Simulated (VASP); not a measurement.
Here is a VASP 6.6.1 calculation.

File INCAR:

```
PREC = Accurate ; ENCUT = 520
EDIFF = 1E-7 ; ISMEAR = 0
SIGMA = 0.05 ; LREAL = Auto
LASPH = True ; NELM = 60
ALGO = Normal ; ISIF = 2
LWAVE = False ; LCHARG = False
LDIPOL = True ; IDIPOL = 3
DIPOL = 0.5 0.5 0.500 ; GGA = PE
IVDW = 12 ; IBRION = 2
NSW = 90 ; EDIFFG = -0.03
```

The input KPOINTS:

```
regular mesh
0
Gamma
  2 2 1
```

The input POSCAR:

```
GaAs
1.0
    8.0267120225      0.0000000000      0.0000000000
   -4.0133560112      6.9513365203      0.0000000000
    0.0000000000      0.0000000000     20.0961143265
As Ga
8 8
Selective dynamics
Direct
    0.5000000000      0.0000000000      0.3980869073  F F F
    0.5000000000      0.5000000000      0.3980869073  F F F
    0.0000000000      0.0000000000      0.3980869073  F F F
    0.0000000000      0.5000000000      0.3980869073  F F F
    0.6666666667      0.8333333333      0.5611478556  T T T
    0.6666666667      0.3333333333      0.5611478556  T T T
    0.1666666667      0.8333333333      0.5611478556  T T T
    0.1666666667      0.3333333333      0.5611478556  T T T
    0.1666666667      0.8333333333      0.4388521444  F F F
    0.1666666667      0.3333333333      0.4388521444  F F F
    0.6666666667      0.8333333333      0.4388521444  F F F
    0.6666666667      0.3333333333      0.4388521444  F F F
    0.3333333333      0.6666666667      0.6019130927  T T T
    0.3333333333      0.1666666667      0.6019130927  T T T
    0.8333333333      0.6666666667      0.6019130927  T T T
    0.8333333333      0.1666666667      0.6019130927  T T T
```

Potentials or basis: VASP PAW PBE potentials, release 64 (As, Ga_d).

Command:

```bash
$ cat potpaw_PBE.64/As/POTCAR potpaw_PBE.64/Ga_d/POTCAR > POTCAR
$ mpirun -np 2 vasp_std > vasp.out
```

Q: Predict the energy gained by relaxing.

A: 27.3 meV/atom.

Q: Estimate the dispersion energy per atom.

A: -0.211 eV.

Q: What does it give for the band gap on the k mesh?

A: Zero (filled and empty bands touch).

Final structure:
```yaml
crystal:
  lattice:
    - [8.02671, 0.00000, 0.00000]
    - [-4.01336, 6.95134, 0.00000]
    - [0.00000, 0.00000, 20.09611]
  atoms:
    - { symbol: As, position: [0.50000, 0.00000, 0.39809] }
    - { symbol: As, position: [0.50000, 0.50000, 0.39809] }
    - { symbol: As, position: [0.00000, 0.00000, 0.39809] }
    - { symbol: As, position: [0.00000, 0.50000, 0.39809] }
    - { symbol: As, position: [0.66667, 0.83333, 0.57245] }
    - { symbol: As, position: [0.66667, 0.33333, 0.57245] }
    - { symbol: As, position: [0.16667, 0.83333, 0.57245] }
    - { symbol: As, position: [0.16667, 0.33333, 0.57245] }
    - { symbol: Ga, position: [0.16667, 0.83333, 0.43885] }
    - { symbol: Ga, position: [0.16667, 0.33333, 0.43885] }
    - { symbol: Ga, position: [0.66667, 0.83333, 0.43885] }
    - { symbol: Ga, position: [0.66667, 0.33333, 0.43885] }
    - { symbol: Ga, position: [0.33333, 0.66667, 0.60011] }
    - { symbol: Ga, position: [0.33333, 0.16667, 0.60011] }
    - { symbol: Ga, position: [0.83333, 0.66667, 0.60011] }
    - { symbol: Ga, position: [0.83333, 0.16667, 0.60011] }
```

Caveat: the k points lie up to 0.45 Å⁻¹ apart.

Timing: the PBE+D3(BJ) relaxation behind this (16 atoms in its input) took 29 min of wall time on 2 MPI ranks of Intel Xeon Platinum 8488C (Sapphire Rapids). The host was shared with other jobs, which can slow a run.
